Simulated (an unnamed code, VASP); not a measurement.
K2LiAlH6: VASP beside the unnamed code

File INCAR:

```
SYSTEM = K2LiAlH6
ALGO = Normal ; EDIFF = 1E-6
ENCUT = 750 ; GGA = PS
GGA_COMPAT = .False. ; ISIF = 2
ISMEAR = 0 ; LASPH = .True.
LCHARG = .True. ; LELF = .True.
LREAL = .False. ; LVHAR = .True.
LWAVE = .False. ; NBANDS = 26
NELM = 120 ; PREC = Accurate
SIGMA = 0.01
```

Contents of KPOINTS:

```
k-points
0
Gamma
  5 5 5
  0 0 0
```

Contents of POSCAR:

```
K2LiAlH6
1.0
    0.0000000000      3.7739850518      3.7739850518
    3.7739850518      0.0000000000      3.7739850518
    3.7739850518      3.7739850518      0.0000000000
K Li Al H
2 1 1 6
Direct
    0.7500000000      0.7500000000      0.7500000000
    0.2500000000      0.2500000000      0.2500000000
    0.5000000000      0.5000000000      0.5000000000
    0.0000000000      0.0000000000      0.0000000000
    0.7721070000      0.2278930000      0.2278930000
    0.7721070000      0.2278930000      0.7721070000
    0.2278930000      0.7721070000      0.7721070000
    0.2278930000      0.7721070000      0.2278930000
    0.2278930000      0.2278930000      0.7721070000
    0.7721070000      0.7721070000      0.2278930000
```

Input for the unnamed code:

```yaml
crystal:
  lattice:
    - [0.0, 3.7739850518183378, 3.7739850518183378]
    - [3.7739850518183378, 0.0, 3.7739850518183378]
    - [3.7739850518183378, 3.7739850518183378, 0.0]
  atoms:
    - { symbol: K, position: [0.75, 0.75, 0.75] }
    - { symbol: K, position: [0.25, 0.25, 0.25] }
    - { symbol: Li, position: [0.5, 0.5, 0.5] }
    - { symbol: Al, position: [0.0, 0.0, 0.0] }
    - { symbol: H, position: [0.772107, 0.227893, 0.227893] }
    - { symbol: H, position: [0.772107, 0.227893, 0.772107] }
    - { symbol: H, position: [0.227893, 0.772107, 0.772107] }
    - { symbol: H, position: [0.227893, 0.772107, 0.227893] }
    - { symbol: H, position: [0.227893, 0.227893, 0.772107] }
    - { symbol: H, position: [0.772107, 0.772107, 0.227893] }
basis:
  ecutwfc: 500.0
kpoints:
  mp_grid:
    grid: [5, 5, 5]
hamiltonian:
  xc: pbesol
scf:
  occupations:
    method: fixed
output:
  stress: true
```

Alike in both runs: task single point; functional PBEsol; k mesh 5 × 5 × 5; no spin polarisation.

|  | VASP | unnamed code |
| --- | --- | --- |
| version | VASP 6.6.1 | unnamed code |
| potentials or method | VASP PAW PBE potentials, release 64 (K_sv, Li_sv, Al, H), cutoff 750 eV | plane waves, PAW |
| occupations | gaussian, width 0.01 eV | fixed |
| valence electrons in the cell | 30 | 30 |

VASP gave:

- pressure (GPa): 3.8

Question: Estimate the unnamed code's values.

Answer: Pressure (GPa): 3.7.

VASP's potentials were made for PBE, not for PBEsol.
